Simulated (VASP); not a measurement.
# RbCdCO3F (P-6m2) in VASP: single point with PBE+D3(BJ)

Aim: the single point of RbCdCO3F with PBE+D3(BJ).

Program: VASP 6.6.1. These are calculated values, not measurements. Logs are shortened: lines on timing, memory, paths and dates and some standing lists are left out, and cuts for length are marked.

### 1 The cell of the first run

Symmetry: P-6m2, No. 187, hexagonal system. The conventional cell has a = 5.130 Å, b = 5.130 Å, c = 4.589 Å, α = 90.00°, β = 90.00°, γ = 120.00°. Within 3.8 Å of Rb (site symmetry -6m2) lie 6 O at 2.84 Å and 3 F at 2.96 Å and 6 C at 3.75 Å and 6 Cd at 3.75 Å. Within 3.0 Å of Cd (site symmetry -6m2) lie 2 F at 2.29 Å and 6 O at 2.57 Å and 3 C at 2.96 Å. Within 1.7 Å of C (site symmetry -6m2) lie 3 O at 1.29 Å. Within 1.7 Å of O (site symmetry mm2) lie 1 C at 1.29 Å. F (site symmetry -6m2) has 2 Cd at 2.29 Å and 3 Rb at 2.96 Å within 3.0 Å.

### 2 Single point, PBE+D3(BJ)

Input file INCAR:

```
ALGO = Normal
EDIFF = 1E-6
ENCUT = 700
GGA = PE
GGA_COMPAT = False
ISIF = 2
ISMEAR = 0
IVDW = 12
LASPH = True
LCHARG = True
LELF = True
LREAL = False
LVHAR = True
LWAVE = False
NBANDS = 38
NELM = 120
PREC = Accurate
SIGMA = 0.02
```

Input file KPOINTS:

```
k-points
0
Gamma
  6 6 6
```

Input file POSCAR:

```
RbCdCO3F
1.0
    5.1302167700      0.0000000000      0.0000000000
   -2.5651083850      4.4428980498      0.0000000000
    0.0000000000      0.0000000000      4.5894716408
Rb Cd C O F
1 1 1 3 1
Direct
    0.0000000000      0.0000000000      0.0000000000
    0.6666666667      0.3333333333      0.5000000000
    0.3333333333      0.6666666667      0.5000000000
    0.1880818960      0.3761637919      0.5000000000
    0.1880818960      0.8119181040      0.5000000000
    0.6238362081      0.8119181040      0.5000000000
    0.6666666667      0.3333333333      0.0000000000
```

Potentials or basis: VASP PAW PBE potentials, release 64 (Rb_sv, Cd_sv_GW, C, O, F).

Command:

```bash
cat potpaw_PBE.64/Rb_sv/POTCAR potpaw_PBE.64/Cd_sv_GW/POTCAR potpaw_PBE.64/C/POTCAR potpaw_PBE.64/O/POTCAR potpaw_PBE.64/F/POTCAR > POTCAR
mpirun -np 1 vasp_std > vasp.out
```

OUTCAR:

```text
EDIFF = 1E-6
   ENCUT = 700
   GGA = PE
   ISIF = 2
   ISMEAR = 0
   IVDW = 12
   LASPH = True
   LREAL = False
   NELM = 120
   PREC = Accurate
 IVDW          = 12

 ion  position               nearest neighbor table
   1  0.000  0.000  0.000-   6 2.84   6 2.84   4 2.84   4 2.84   5 2.84   5 2.84   7 2.96   7 2.96
                             7 2.96   2 3.75   3 3.75   2 3.75   3 3.75   2 3.75   2 3.75   3 3.75
   2  0.667  0.333  0.500-   1 3.75   1 3.75   1 3.75   1 3.75   1 3.75   1 3.75
   3  0.333  0.667  0.500-   5 1.29   6 1.29   4 1.29   1 3.75   1 3.75   1 3.75   1 3.75   1 3.75
                             1 3.75
   4  0.188  0.376  0.500-   3 1.29   1 2.84   1 2.84
   5  0.188  0.812  0.500-   3 1.29   1 2.84   1 2.84
   6  0.624  0.812  0.500-   3 1.29   1 2.84   1 2.84
   7  0.667  0.333  0.000-   1 2.96   1 2.96   1 2.96

  LATTYP: Found a hexagonal cell.
 ALAT       =     5.1302167700
 C/A-ratio  =     0.8945960466

  Lattice vectors:

 A1 = (   5.1302167700,   0.0000000000,   0.0000000000)
 A2 = (  -2.5651083850,   4.4428980498,   0.0000000000)
 A3 = (   0.0000000000,   0.0000000000,   4.5894716408)

Analysis of symmetry for initial positions (statically):
=====================================================================
 Subroutine PRICEL returns:
 Original cell was already a primitive cell.

 Routine SETGRP: Setting up the symmetry group for a
 hexagonal supercell.

 Subroutine GETGRP returns: Found 12 space group operations
 (whereof 12 operations were pure point group operations)
 out of a pool of 24 trial point group operations.

The static configuration has the point symmetry D_3h.

Analysis of symmetry for dynamics (positions and initial velocities):
=====================================================================
 Subroutine PRICEL returns:
 Original cell was already a primitive cell.

 Routine SETGRP: Setting up the symmetry group for a
 hexagonal supercell.

 Subroutine GETGRP returns: Found 12 space group operations
 (whereof 12 operations were pure point group operations)
 out of a pool of 24 trial point group operations.

The dynamic configuration has the point symmetry D_3h.

 Subroutine INISYM returns: Found 12 space group operations
 (whereof 12 operations are pure point group operations),
 and found     1 'primitive' translations

----------------------------------------------------------------------------------------

                                     Primitive cell

  volume of cell :     104.6080

  direct lattice vectors                    reciprocal lattice vectors
     5.130216770  0.000000000  0.000000000     0.194923537  0.112539157  0.000000000
    -2.565108385  4.442898050  0.000000000     0.000000000  0.225078313  0.000000000
     0.000000000  0.000000000  4.589471641     0.000000000  0.000000000  0.217890005

  length of vectors
     5.130216770  5.130216770  4.589471641     0.225078313  0.225078313  0.217890005

  position of ions in fractional coordinates (direct lattice)
     0.000000000  0.000000000  0.000000000
     0.666666667  0.333333333  0.500000000
     0.333333333  0.666666667  0.500000000
     0.188081896  0.376163792  0.500000000
     0.188081896  0.811918104  0.500000000
     0.623836208  0.811918104  0.500000000
     0.666666667  0.333333333  0.000000000

  ion indices of the primitive-cell ions
   primitive index   ion index
                 1           1
                 2           2
                 3           3
                 4           4
                 5           5
                 6           6
                 7           7

----------------------------------------------------------------------------------------

 KPOINTS: k-points

Automatic generation of k-mesh.
 Grid dimensions read from file:
 generate k-points for:    6    6    6

 Generating k-lattice:

  Cartesian coordinates                     Fractional coordinates (reciprocal lattice)
     0.032487256  0.018756526  0.000000000     0.166666667  0.000000000  0.000000000
     0.000000000  0.037513052  0.000000000     0.000000000  0.166666667  0.000000000
     0.000000000  0.000000000  0.036315001     0.000000000  0.000000000  0.166666667

  Length of vectors
     0.037513052  0.037513052  0.036315001

  Shift w.r.t. Gamma in fractional coordinates (k-lattice)
     0.000000000  0.000000000  0.000000000

 Subroutine IBZKPT returns following result:
 ===========================================

 Found     28 irreducible k-points:

 Following reciprocal coordinates:
            Coordinates               Weight
  0.000000  0.000000  0.000000      1.000000
  0.166667  0.000000  0.000000      6.000000
  0.333333  0.000000  0.000000      6.000000
  0.500000  0.000000  0.000000      3.000000
  0.166667  0.166667  0.000000      6.000000
  0.333333  0.166667  0.000000     12.000000
[... 16 lines left out ...]
  0.166667  0.000000  0.500000      6.000000
  0.333333  0.000000  0.500000      6.000000
 [... further k-points ...]
   k-points           NKPTS =     28   k-points in BZ     NKDIM =     28   number of bands    NBANDS=     38
   number of dos      NEDOS =    301   number of ions     NIONS =      7
   total plane-waves  NPLWV =  92160
   dimension x,y,z NGX =    48 NGY =   48 NGZ =   40
   dimension x,y,z NGXF=    96 NGYF=   96 NGZF=   80
   ions per type =               1   1   1   3   1
   NGX,Y,Z   is equivalent  to a cutoff of  15.55, 15.55, 14.49 a.u.
   NGXF,Y,Z  is equivalent  to a cutoff of  31.11, 31.11, 28.98 a.u.
 SYSTEM =  unknown system
   PREC   = accura    normal or accurate (medium, high low for compatibility)
   ISTART =      0    job   : 0-new  1-cont  2-samecut
   ICHARG =      2    charge: 1-file 2-atom 10-const
   ISPIN  =      1    spin polarized calculation?
   LNONCOLLINEAR =      F non collinear calculations
   LSORBIT =      F    spin-orbit coupling
   LASPH  =      T    aspherical Exc in radial PAW
   ENCUT  =  700.0 eV  51.45 Ry    7.17 a.u.  11.07 11.07  9.90*2*pi/ulx,y,z
   NELM   =    120;   NELMIN=  2; NELMDL= -5     # of ELM steps
   EDIFF  = 0.1E-05   stopping-criterion for ELM
   LREAL  =      F    real-space projection
   EDIFFG = 0.1E-04   stopping-criterion for IOM
   NSW    =      0    number of steps for IOM
   IBRION =     -1    ionic relax: 0-MD 1-quasi-New 2-CG
   NFREE  =      0    steps in history (QN), initial steepest desc. (CG)
   ISIF   =      2    stress and relaxation
   ISYM   =      2    0-nonsym 1-usesym 2-fastsym
   POTIM  = 0.5000    time-step for ionic-motion
   TEBEG  =    0.0;   TEEND  =   0.0 temperature during run
   PSTRESS=    0.0 pullay stress
   NELECT =      58.0000    total number of electrons
   NUPDOWN=      -1.0000    fix difference up-down
   EMIN   =  10.00;   EMAX   =-10.00  energy-range for DOS
   EFERMI =   0.00;   METHOD = LEGACY
   ISMEAR =     0;   SIGMA  =   0.02  broadening in eV -4-tet -1-fermi 0-gaus
   EFERMI_NEDOS =   21; number of points for ismear=-14 and -15
   IALGO  =     38    algorithm
   IMIX   =      4    mixing-type and parameters
     AMIX     =   0.40;   BMIX     =  1.00
     AMIX_MAG =   1.60;   BMIX_MAG =  1.00
  volume/ion in A,a.u.               =      14.94       100.85
  Fermi-wavevector in a.u.,A,eV,Ry     =   1.344918  2.541527 24.610290  1.808805
  Thomas-Fermi vector in A             =   2.472873
   LORBIT       =      0    0 simple, 1 ext, 2 COOP (PROOUT), +10 PAW based schemes
   GGA     = PE    functional components
   LHFCALC =     F    Hartree Fock is set to
   AEXX    =    0.0000 exact exchange contribution
   IVDW    =    12    specifies the selected vdW correction
   LEPSILON=     F    determine dielectric tensor
   LRPA    =     F    only Hartree local field effects (RPA)
 non-spin polarized calculation
 Gauss-broadening in eV      SIGMA  =   0.02
  energy-cutoff  :      700.00
  volume of cell :      104.61
 maximum number of plane-waves:      4428
 NGX is ok and might be reduce to    48
   NGX = 23   NGY = 23   NGZ = 19

 number of electron      58.0000004 magnetization

 Free energy of the ion-electron system (eV)
  ---------------------------------------------------
  ext. energy  EPLUGINS =         0.00000000
  ---------------------------------------------------
  free energy    TOTEN  =       -39.64663295 eV

  energy without entropy =      -39.64663295  energy(sigma->0) =      -39.64663295

 E-fermi :   1.0494     XC(G=0):  -9.3814

 val. band max:        0.7641394510   @ k =   0.0000   0.0000   0.5000
 cond. band min:       2.4454401554   @ k =   0.0000   0.0000   0.0000
 fundamental gap:      1.6813007044
 Fermi energy:         1.0494272509

 k-point     1 :       0.0000    0.0000    0.0000
  band No.  band energies     occupation
      1     -99.9358      2.00000
      2     -61.0194      2.00000
      3     -61.0194      2.00000
      4     -61.0181      2.00000
      5     -23.3268      2.00000
      6     -21.0352      2.00000
[... 30 lines left out ...]
     37      11.2979      0.00000
     38      11.4333      0.00000

 k-point     2 :       0.1667    0.0000    0.0000
  band No.  band energies     occupation
      1     -99.9358      2.00000
      2     -61.0194      2.00000
      3     -61.0194      2.00000
      4     -61.0181      2.00000
      5     -23.3211      2.00000
      6     -21.0280      2.00000
[... 30 lines left out ...]
     37      11.3249      0.00000
     38      11.3326      0.00000

 k-point     3 :       0.3333    0.0000    0.0000
  band No.  band energies     occupation
      1     -99.9358      2.00000
      2     -61.0194      2.00000
      3     -61.0194      2.00000
      4     -61.0181      2.00000
      5     -23.3095      2.00000
      6     -21.0123      2.00000
[... 30 lines left out ...]
     37      11.0462      0.00000
     38      11.3831      0.00000

 k-point     4 :       0.5000    0.0000    0.0000
  band No.  band energies     occupation
      1     -99.9358      2.00000
      2     -61.0194      2.00000
      3     -61.0194      2.00000
      4     -61.0181      2.00000
      5     -23.3037      2.00000
      6     -21.0038      2.00000
[... 30 lines left out ...]
     37      11.1116      0.00000
     38      11.4036      0.00000
[... 703 lines left out ...]
      4     -61.0182      2.00000
      5     -23.2982      2.00000
      6     -21.0605      2.00000
[... 30 lines left out ...]
     37      10.9691      0.00000
     38      11.8435      0.00000

 k-point    23 :       0.1667    0.0000    0.5000
  band No.  band energies     occupation
      1     -99.9358      2.00000
      2     -61.0194      2.00000
      3     -61.0194      2.00000
      4     -61.0182      2.00000
      5     -23.2950      2.00000
      6     -21.0456      2.00000
[... 30 lines left out ...]
     37      10.9181      0.00000
     38      12.1973      0.00000

 k-point    24 :       0.3333    0.0000    0.5000
  band No.  band energies     occupation
      1     -99.9358      2.00000
      2     -61.0194      2.00000
      3     -61.0194      2.00000
      4     -61.0182      2.00000
      5     -23.2886      2.00000
      6     -21.0151      2.00000
[... 30 lines left out ...]
     37      11.1081      0.00000
     38      11.9131      0.00000

 [... further k-points ...]

------------------------ aborting loop because EDIFF is reached ----------------------------------------

 Edisp (eV)   -0.99875

 E8    (eV) :    -0.4074

  FORCE on cell =-STRESS in cart. coord.  units (eV):
  Direction    XX          YY          ZZ          XY          YZ          ZX
  --------------------------------------------------------------------------------------
  -------------------------------------------------------------------------------------
  Total       0.31941     0.31941    -0.16478     0.00000     0.00000     0.00000
  in kB       4.89210     4.89210    -2.52373     0.00000     0.00000     0.00000
  external pressure =        2.42 kB  Pullay stress =        0.00 kB

 VOLUME and BASIS-vectors are now :
 -----------------------------------------------------------------------------
  energy-cutoff  :      700.00
  volume of cell :      104.61
      direct lattice vectors                 reciprocal lattice vectors
     5.130216770  0.000000000  0.000000000     0.194923537  0.112539157  0.000000000
    -2.565108385  4.442898050  0.000000000     0.000000000  0.225078313  0.000000000
     0.000000000  0.000000000  4.589471641     0.000000000  0.000000000  0.217890005

 POSITION                                       TOTAL-FORCE (eV/Angst)
 -----------------------------------------------------------------------------------
      0.00000      0.00000      0.00000        -0.000000     -0.000000     -0.000000
      2.56511      1.48097      2.29474        -0.000000     -0.000000     -0.000000
     -0.00000      2.96193      2.29474         0.000000     -0.000000     -0.000000
      0.00000      1.67126      2.29474        -0.000000     -0.255860     -0.000000
     -1.11776      3.60727      2.29474        -0.221581      0.127930      0.000000
      1.11776      3.60727      2.29474         0.221581      0.127930      0.000000
      2.56511      1.48097      0.00000         0.000000     -0.000000     -0.000000
 -----------------------------------------------------------------------------------
    total drift:                               -0.000001      0.000001      0.000000

  FREE ENERGIE OF THE ION-ELECTRON SYSTEM (eV)
  ---------------------------------------------------
  free  energy   TOTEN  =       -40.6453846023 eV

  energy  without entropy=      -40.6453846023  energy(sigma->0) =      -40.64538460
```

Wall time 5.1 min (1 thread of Intel Xeon 6975P-C (Granite Rapids), shared host); peak memory 0.43 GiB.

What came out:

```
Free energy                : -40.6454 eV
Pressure                   : 0.2 GPa
Largest force              : 0.256 eV/Å
Band gap on the k mesh     : 1.68 eV
Dispersion energy per atom : -0.143 eV
```

Forces on the atoms (eV/Å):
```
Rb   0.000  0.000  0.000
Cd   0.000  0.000  0.000
C    0.000  0.000  0.000
O    0.000 -0.256  0.000
O   -0.222  0.128  0.000
O    0.222  0.128  0.000
F    0.000  0.000  0.000
```

A k mesh can miss the band edges.
